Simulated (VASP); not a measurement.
Runs of VASP 6.6.1 on LaP. The structure is that of space group Fm-3m (No. 225), or close to it. The cells are those of the table. 

```tsv
cell	cutoff (eV)	gap on the mesh (eV)	pressure (GPa)
a = 4.239, b = 4.239, c = 4.218 Å, angles 60.2, 60.2, 59.7°, 2 atoms	520	none	-1.8
a = 4.218 Å, angles 61.3°, 2 atoms	400	none	-3.3
a = 4.239, b = 4.239, c = 4.260 Å, angles 59.8, 59.8, 60.3°, 2 atoms	520	none	-2.5
a = 4.282, b = 4.282, c = 4.303 Å, angles 59.8, 59.8, 60.3°, 2 atoms	520	none	-4.5
a = 4.282, b = 4.282, c = 4.260 Å, angles 60.2, 60.2, 59.7°, 2 atoms	520	none	-3.9
a = 4.218, b = 4.218, c = 4.260 Å, angles 59.7, 59.7, 60.7°, 2 atoms	520	none	-1.8
a = 4.218, b = 4.218, c = 4.175 Å, angles 60.3, 60.3, 59.3°, 2 atoms	400	none	(a)
a = 4.303, b = 4.303, c = 4.260 Å, angles 60.3, 60.3, 59.3°, 2 atoms	520	none	-4.5
```

Alike in all rows: task electric field gradients; level LDA; potentials or basis VASP PAW LDA potentials, release 64 (La, P); no spin polarisation; k mesh 10 × 10 × 10; smearing fermi-dirac 0.03 eV.

Task: Fill in the values left out.

Result: (a) -0.2.

Caveats: semilocal functionals underestimate gaps, and a narrow one can read as zero; spin-orbit coupling is left out, which moves the levels of the heavy elements; the cell stands under tension (at least some runs).

A k mesh can miss the band edges, and the runs leave out spin-orbit coupling on La.

A gap of «none» marks levels without a gap at the run's occupations.

Cost: 8 timed runs behind this (inputs of 2 atoms) needed 47 to 68 s of wall time each (median 59 s), on one MPI rank of Intel Xeon (Emerald Rapids) or Intel Xeon 8481C. Launch command: `mpirun -np 1 vasp_std > vasp.out`. The hosts were shared, so the times are rough.
